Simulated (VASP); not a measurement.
# Ge in VASP: single point with PBE

Aim: the single point of Ge with PBE.

Everything below comes from runs of VASP 6.6.1. Logs are shortened: lines on timing, memory, paths and dates and some standing lists are left out, and cuts for length are marked.

## (1) The cell of the first run

The cell holds a slab with vacuum, 2 atoms: a = 3.983 Å, b = 3.983 Å, c = 24.480 Å, α = 90.00°, β = 90.00°, γ = 120.00°.

## (2) Single point, PBE

The input, INCAR:

```
PREC = Accurate
ENCUT = 410
EDIFF = 1E-6
ISMEAR = 0
SIGMA = 0.04
LREAL = False
LASPH = True
NELM = 120
ALGO = Normal
ISIF = 2
LWAVE = False
LCHARG = False
LDIPOL = True
IDIPOL = 3
DIPOL = 0.5 0.5 0.678
GGA = PE
NBANDS = 21
GGA_COMPAT = False
NELMDL = -8
```

The input, KPOINTS:

```
regular mesh
0
Gamma
  12 12 1
```

The input, POSCAR:

```
Ge
1.0
    3.9830799158      0.0000000000      0.0000000000
   -1.9915399579      3.4494483924      0.0000000000
    0.0000000000      0.0000000000     24.4800000000
Ge
2
Direct
    0.0000000000      0.0000000000      0.6637648601
    0.3333333333      0.6666666667      0.6925351425
```

Potentials or basis: VASP PAW PBE potentials, release 64 (Ge_d).

On the command line:

```sh
$ cat potpaw_PBE.64/Ge_d/POTCAR > POTCAR
$ mpirun -np 1 vasp_std > vasp.out
```

OUTCAR:

```text
PREC = Accurate
   ENCUT = 410
   EDIFF = 1E-6
   ISMEAR = 0
   LREAL = False
   LASPH = True
   NELM = 120
   ISIF = 2
   GGA = PE
   NELMDL = -8

 ion  position               nearest neighbor table
   1  0.000  0.000  0.664-   2 2.41   2 2.41   2 2.41
   2  0.333  0.667  0.693-   1 2.41   1 2.41   1 2.41

  LATTYP: Found a hexagonal cell.
 ALAT       =     3.9830799158
 C/A-ratio  =     6.1459976996

  Lattice vectors:

 A1 = (   3.9830799158,   0.0000000000,   0.0000000000)
 A2 = (  -1.9915399579,   3.4494483924,   0.0000000000)
 A3 = (   0.0000000000,   0.0000000000,  24.4800000000)

Analysis of symmetry for initial positions (statically):
=====================================================================
 Subroutine PRICEL returns:
 Original cell was already a primitive cell.

 Routine SETGRP: Setting up the symmetry group for a
 hexagonal supercell.

 Subroutine GETGRP returns: Found 12 space group operations
 (whereof  6 operations were pure point group operations)
 out of a pool of 24 trial point group operations.

The static configuration has the point symmetry C_3v.
 The point group associated with its full space group is D_3d.

Analysis of symmetry for dynamics (positions and initial velocities):
=====================================================================
 Subroutine PRICEL returns:
 Original cell was already a primitive cell.

 Routine SETGRP: Setting up the symmetry group for a
 hexagonal supercell.

 Subroutine GETGRP returns: Found 12 space group operations
 (whereof  6 operations were pure point group operations)
 out of a pool of 24 trial point group operations.

The dynamic configuration has the point symmetry C_3v.
 The point group associated with its full space group is D_3d.

 Subroutine INISYM returns: Found 12 space group operations
 (whereof  6 operations are pure point group operations),
 and found     1 'primitive' translations

----------------------------------------------------------------------------------------

                                     Primitive cell

  volume of cell :     336.3412

  direct lattice vectors                    reciprocal lattice vectors
     3.983079916  0.000000000  0.000000000     0.251061998  0.144950712  0.000000000
    -1.991539958  3.449448392  0.000000000     0.000000000  0.289901424  0.000000000
     0.000000000  0.000000000 24.480000000     0.000000000  0.000000000  0.040849673

  length of vectors
     3.983079916  3.983079916 24.480000000     0.289901424  0.289901424  0.040849673

  position of ions in fractional coordinates (direct lattice)
     0.000000000  0.000000000  0.663764860
     0.333333333  0.666666667  0.692535142

  ion indices of the primitive-cell ions
   primitive index   ion index
                 1           1
                 2           2

----------------------------------------------------------------------------------------

 KPOINTS: regular mesh

Automatic generation of k-mesh.
 Grid dimensions read from file:
 generate k-points for:   12   12    1

 Generating k-lattice:

  Cartesian coordinates                     Fractional coordinates (reciprocal lattice)
     0.020921833  0.012079226  0.000000000     0.083333333  0.000000000  0.000000000
     0.000000000  0.024158452  0.000000000     0.000000000  0.083333333  0.000000000
     0.000000000  0.000000000  0.040849673     0.000000000  0.000000000  1.000000000

  Length of vectors
     0.024158452  0.024158452  0.040849673

  Shift w.r.t. Gamma in fractional coordinates (k-lattice)
     0.000000000  0.000000000  0.000000000

 Subroutine IBZKPT returns following result:
 ===========================================

 Found     19 irreducible k-points:

 Following reciprocal coordinates:
            Coordinates               Weight
  0.000000  0.000000  0.000000      1.000000
  0.083333  0.000000  0.000000      6.000000
  0.166667  0.000000  0.000000      6.000000
  0.250000 -0.000000  0.000000      6.000000
  0.333333 -0.000000  0.000000      6.000000
  0.416667  0.000000  0.000000      6.000000
[... 11 lines left out ...]
  0.333333  0.250000  0.000000     12.000000
  0.333333  0.333333  0.000000      2.000000
   k-points           NKPTS =     19   k-points in BZ     NKDIM =     19   number of bands    NBANDS=     21
   number of dos      NEDOS =    301   number of ions     NIONS =      2
   total plane-waves  NPLWV = 127008
   dimension x,y,z NGX =    28 NGY =   28 NGZ =  162
   dimension x,y,z NGXF=    56 NGYF=   56 NGZF=  324
   ions per type =               2
   NGX,Y,Z   is equivalent  to a cutoff of  11.69, 11.69, 11.00 a.u.
   NGXF,Y,Z  is equivalent  to a cutoff of  23.37, 23.37, 22.00 a.u.
 SYSTEM =  unknown system
   PREC   = accura    normal or accurate (medium, high low for compatibility)
   ISTART =      0    job   : 0-new  1-cont  2-samecut
   ICHARG =      2    charge: 1-file 2-atom 10-const
   ISPIN  =      1    spin polarized calculation?
   LNONCOLLINEAR =      F non collinear calculations
   LSORBIT =      F    spin-orbit coupling
   LASPH  =      T    aspherical Exc in radial PAW
   ENCUT  =  410.0 eV  30.13 Ry    5.49 a.u.   6.58  6.58 40.42*2*pi/ulx,y,z
   NELM   =    120;   NELMIN=  2; NELMDL= -8     # of ELM steps
   EDIFF  = 0.1E-05   stopping-criterion for ELM
   LREAL  =      F    real-space projection
   EDIFFG = 0.1E-04   stopping-criterion for IOM
   NSW    =      0    number of steps for IOM
   IBRION =     -1    ionic relax: 0-MD 1-quasi-New 2-CG
   NFREE  =      0    steps in history (QN), initial steepest desc. (CG)
   ISIF   =      2    stress and relaxation
   ISYM   =      2    0-nonsym 1-usesym 2-fastsym
   POTIM  = 0.5000    time-step for ionic-motion
   TEBEG  =    0.0;   TEEND  =   0.0 temperature during run
   PSTRESS=    0.0 pullay stress
   NELECT =      28.0000    total number of electrons
   NUPDOWN=      -1.0000    fix difference up-down
   EMIN   =  10.00;   EMAX   =-10.00  energy-range for DOS
   EFERMI =   0.00;   METHOD = LEGACY
   ISMEAR =     0;   SIGMA  =   0.04  broadening in eV -4-tet -1-fermi 0-gaus
   EFERMI_NEDOS =   21; number of points for ismear=-14 and -15
   IALGO  =     38    algorithm
   IMIX   =      4    mixing-type and parameters
     AMIX     =   0.40;   BMIX     =  1.00
     AMIX_MAG =   1.60;   BMIX_MAG =  1.00
  volume/ion in A,a.u.               =     168.17      1134.87
  Fermi-wavevector in a.u.,A,eV,Ry     =   0.714827  1.350827  6.952269  0.510977
  Thomas-Fermi vector in A             =   1.802828
   LORBIT       =      0    0 simple, 1 ext, 2 COOP (PROOUT), +10 PAW based schemes
   GGA     = PE    functional components
   LHFCALC =     F    Hartree Fock is set to
   AEXX    =    0.0000 exact exchange contribution
   IVDW    =     0    specifies the selected vdW correction
   LEPSILON=     F    determine dielectric tensor
   LRPA    =     F    only Hartree local field effects (RPA)
 non-spin polarized calculation
 Gauss-broadening in eV      SIGMA  =   0.04
  energy-cutoff  :      410.00
  volume of cell :      336.34
 maximum number of plane-waves:      6411
 NGX is ok and might be reduce to    28

 dipolmoment           0.000000      0.000000     -0.000000 electrons x Angstroem

 number of electron      27.9999992 magnetization

 dipolmoment           0.000000      0.000000      0.000002 electrons x Angstroem

 Free energy of the ion-electron system (eV)
  ---------------------------------------------------
  ext. energy  EPLUGINS =         0.00000000
  ---------------------------------------------------
  free energy    TOTEN  =        -8.06429983 eV

  energy without entropy =       -8.06367295  energy(sigma->0) =       -8.06398639

 E-fermi :  -3.2372     XC(G=0):  -1.8958

 val. band max:       -3.2371680539   @ k =   0.3333   0.3333   0.0000
 cond. band min:      -3.2371677894   @ k =   0.3333   0.3333   0.0000
 fundamental gap:      0.0000002644
 Fermi energy:        -3.2371679217

 k-point     1 :       0.0000    0.0000    0.0000
  band No.  band energies     occupation
      1     -27.6976      2.00000
      2     -27.6976      2.00000
      3     -27.6405      2.00000
      4     -27.6405      2.00000
      5     -27.6319      2.00000
      6     -27.5700      2.00000
[... 13 lines left out ...]
     20       1.2225      0.00000
     21       1.7361      0.00000

 k-point     2 :       0.0833    0.0000    0.0000
  band No.  band energies     occupation
      1     -27.7013      2.00000
      2     -27.7003      2.00000
      3     -27.6471      2.00000
      4     -27.6363      2.00000
      5     -27.6229      2.00000
      6     -27.5654      2.00000
[... 13 lines left out ...]
     20       1.3060      0.00000
     21       1.7957      0.00000

 k-point     3 :       0.1667    0.0000    0.0000
  band No.  band energies     occupation
      1     -27.7085      2.00000
      2     -27.7058      2.00000
      3     -27.6564      2.00000
      4     -27.6265      2.00000
      5     -27.6104      2.00000
      6     -27.5521      2.00000
[... 13 lines left out ...]
     20       1.8514      0.00000
     21       1.9723      0.00000

 k-point     4 :       0.2500   -0.0000    0.0000
  band No.  band energies     occupation
      1     -27.7136      2.00000
      2     -27.7108      2.00000
      3     -27.6666      2.00000
      4     -27.6158      2.00000
      5     -27.6019      2.00000
      6     -27.5327      2.00000
[... 13 lines left out ...]
     20       2.6707      0.00000
     21       2.7027      0.00000

 k-point     5 :       0.3333   -0.0000    0.0000
  band No.  band energies     occupation
      1     -27.7144      2.00000
      2     -27.7141      2.00000
      3     -27.6774      2.00000
      4     -27.6072      2.00000
      5     -27.5989      2.00000
      6     -27.5134      2.00000
[... 13 lines left out ...]
     20       3.2570      0.00000
     21       3.3949      0.00000

 k-point     6 :       0.4167    0.0000    0.0000
  band No.  band energies     occupation
      1     -27.7157      2.00000
      2     -27.7108      2.00000
      3     -27.6879      2.00000
      4     -27.6022      2.00000
      5     -27.5995      2.00000
      6     -27.5081      2.00000
[... 13 lines left out ...]
     20       3.6679      0.00000
     21       3.7663      0.00000

 k-point     7 :       0.5000   -0.0000    0.0000
  band No.  band energies     occupation
      1     -27.7161      2.00000
      2     -27.7070      2.00000
      3     -27.6941      2.00000
      4     -27.6007      2.00000
      5     -27.6001      2.00000
      6     -27.5088      2.00000
[... 13 lines left out ...]
     20       3.9019      0.00000
     21       4.0706      0.00000
[... 171 lines left out ...]
      1     -27.7294      2.00000
      2     -27.7054      2.00000
      3     -27.6901      2.00000
      4     -27.6016      2.00000
      5     -27.5701      2.00000
      6     -27.5173      2.00000
[... 13 lines left out ...]
     20       3.7147      0.00000
     21       4.0578      0.00000

 k-point    16 :       0.4167    0.1667    0.0000
  band No.  band energies     occupation
      1     -27.7306      2.00000
      2     -27.7024      2.00000
      3     -27.6951      2.00000
      4     -27.5970      2.00000
      5     -27.5726      2.00000
      6     -27.5132      2.00000
[... 13 lines left out ...]
     20       4.3303      0.00000
     21       4.5098      0.00000

 k-point    17 :       0.2500    0.2500    0.0000
  band No.  band energies     occupation
      1     -27.7326      2.00000
      2     -27.7055      2.00000
      3     -27.6892      2.00000
      4     -27.6019      2.00000
      5     -27.5535      2.00000
      6     -27.5277      2.00000
[... 13 lines left out ...]
     20       3.4086      0.00000
     21       3.6550      0.00000

 k-point    18 :       0.3333    0.2500    0.0000
  band No.  band energies     occupation
      1     -27.7366      2.00000
      2     -27.7018      2.00000
      3     -27.6953      2.00000
      4     -27.5948      2.00000
      5     -27.5483      2.00000
      6     -27.5242      2.00000
[... 13 lines left out ...]
     20       3.9498      0.00000
     21       4.2719      0.00000

 k-point    19 :       0.3333    0.3333    0.0000
  band No.  band energies     occupation
      1     -27.7393      2.00000
      2     -27.6988      2.00000
      3     -27.6988      2.00000
      4     -27.5918      2.00000
      5     -27.5299      2.00000
      6     -27.5266      2.00000
[... 13 lines left out ...]
     20       3.7394      0.00000
     21       3.9509      0.00000

------------------------ aborting loop because EDIFF is reached ----------------------------------------

 vacuum level on the upper side and lower side of the slab       (xc-potential included)        -0.007        -0.007

  FORCE on cell =-STRESS in cart. coord.  units (eV):
  Direction    XX          YY          ZZ          XY          YZ          ZX
  --------------------------------------------------------------------------------------
  -------------------------------------------------------------------------------------
  Total        0.7374228      0.7374228     -0.1237259      0.0000000      0.0000000     -0.0000000
  in kB        3.5127485      3.5127485     -0.5893742      0.0000000      0.0000000     -0.0000000
  external PRESSURE =       2.1453743 kB  Pullay stress =       0.0000000 kB

 VOLUME and BASIS-vectors are now :
 -----------------------------------------------------------------------------
  energy-cutoff  :      410.00
  volume of cell :      336.34
      direct lattice vectors                 reciprocal lattice vectors
     3.983079916  0.000000000  0.000000000     0.251061998  0.144950712  0.000000000
    -1.991539958  3.449448392  0.000000000     0.000000000  0.289901424  0.000000000
     0.000000000  0.000000000 24.480000000     0.000000000  0.000000000  0.040849673

 POSITION                                       TOTAL-FORCE (eV/Angst)
 -----------------------------------------------------------------------------------
      0.00000      0.00000     16.24896         0.000000      0.000000      0.017808
     -0.00000      2.29963     16.95326        -0.000000     -0.000000     -0.017808
 -----------------------------------------------------------------------------------
    total drift:                               -0.000005      0.000003      0.000557

  FREE ENERGIE OF THE ION-ELECTRON SYSTEM (eV)
  ---------------------------------------------------
  free  energy   TOTEN  =        -8.0642998299 eV

  energy  without entropy=       -8.0636729526  energy(sigma->0) =       -8.06398639

 vacuum level on the upper side and lower side of the slab         1.217         1.217
```

Wall time 2.5 min (1 thread of Intel Xeon 8481C, shared host); peak memory 0.37 GiB.

Results:

```
Free energy            : -8.0643 eV
Largest force          : 0.018 eV/Å
Band gap on the k mesh : zero (filled and empty bands touch)
```

Forces on the atoms (eV/Å):
```
Ge   0.000  0.000  0.018
Ge   0.000  0.000 -0.018
```
